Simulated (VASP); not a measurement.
Runs of VASP 6.6.1 on C. The structure is that of space group P6_222 (No. 180), or close to it. The cells are those of the table. 

```csv
task,cell,k mesh,smearing,gap on the mesh (eV),pressure (GPa)
relaxation of cell and atoms,"relaxed from a = 2.605, b = 2.605, c = 2.800 Å, angles 90.0, 90.0, 120.0°, 3 atoms",12 × 12 × 10,gaussian 0.02 eV,1.93,0.0
single point,"a = 2.433, b = 2.433, c = 2.734 Å, angles 90.0, 90.0, 120.0°, 3 atoms",9 × 9 × 6,gaussian 0.1 eV,2.21,94.8
single point,"a = 2.605, b = 2.605, c = 2.800 Å, angles 90.0, 90.0, 120.0°, 3 atoms",12 × 12 × 10,gaussian 0.02 eV,1.93,0.0
single point,"a = 2.605, b = 2.605, c = 2.800 Å, angles 90.0, 90.0, 120.0°, 3 atoms",9 × 9 × 6,gaussian 0.1 eV,2.14,(a)
```

Alike in all rows: level PBE; potentials or basis VASP PAW PBE potentials, release 64 (C); no spin polarisation; cutoff (eV) 600.

Q: Estimate the missing entries.

A: (a) 0.1.

Caveats: the stress differs along the axes, from 51 to 116 GPa (at least some runs).

A k mesh can miss the band edges.

Wall times with 3 atoms in the input: PBE single point (3 runs), 7 to 33 s each; PBE cell relaxation, 54 s. They ran on one MPI rank of Intel Xeon (Emerald Rapids) or Intel Xeon 8481C. Launch command: `mpirun -np 1 vasp_std > vasp.out`. Each time covers all that its run computed. The hosts were shared with other jobs.
